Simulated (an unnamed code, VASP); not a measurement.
BaTiO3: VASP beside the unnamed code

```xyz
5
Lattice="3.9699 0.0000 0.0000 0.0000 3.9699 0.0000 0.0000 0.0000 3.8508" Properties=species:S:1:pos:R:3 pbc="T T T"
Ba    1.9849    1.9849    1.9254
Ti    0.0000    0.0000    0.0000
O     1.9849    0.0000    0.0000
O     0.0000    1.9849    0.0000
O     0.0000    0.0000    1.9254
```

Alike in both runs: task single point; functional PBEsol; k mesh 8 × 8 × 8; occupations gaussian, width 0.02 eV; no spin polarisation.

```csv
,VASP,unnamed code
version,VASP 6.6.1,unnamed code
potentials or method,"VASP PAW PBE potentials, release 64 (Ba_sv, Ti_sv, O)","scalar-relativistic, plane waves, PAW"
plane-wave cutoff (eV),520,420
valence electrons in the cell,40,40
```

The unnamed code gave:

| Property | Result |
| --- | --- |
| gap on the k mesh at the Fermi level (eV) | 1.80 |
| least direct gap on the mesh (eV) | 1.85 |
| pressure (GPa) | 6.1 |
| traceless stress, the component that is largest in VASP (GPa) | 5.05 |

**Question.** What did VASP give for the same quantities?

**Answer.** gap on the k mesh at the Fermi level (eV): 1.73; least direct gap on the mesh (eV): 1.81; pressure (GPa): 8.3; traceless stress, the component that is largest in VASP (GPa): 5.20.

VASP's potentials were made for PBE, not for PBEsol. With one functional, cell and mesh, what is left measures potentials, basis and numerics.

Neither program's run includes spin-orbit coupling.

Cost of the runs:

|  | VASP | unnamed code |
| --- | --- | --- |
| wall time | not given | 16 s |
| run on | 1 core | 1 thread |
| processor | Intel Xeon 6975P-C (Granite Rapids) | Intel Xeon Platinum 8488C (Sapphire Rapids) |
| launch command | `mpirun -np 1 vasp_std > vasp.out` | `dft run input.yaml --threads 1 --pin off --max-ram 2560MiB --backend cpu --events-out ev --progress --plain --runs-dir out` |

Each run was timed once on a host shared with other jobs, which can slow it. A time includes anything else that the run computed. The unnamed code was a development build.
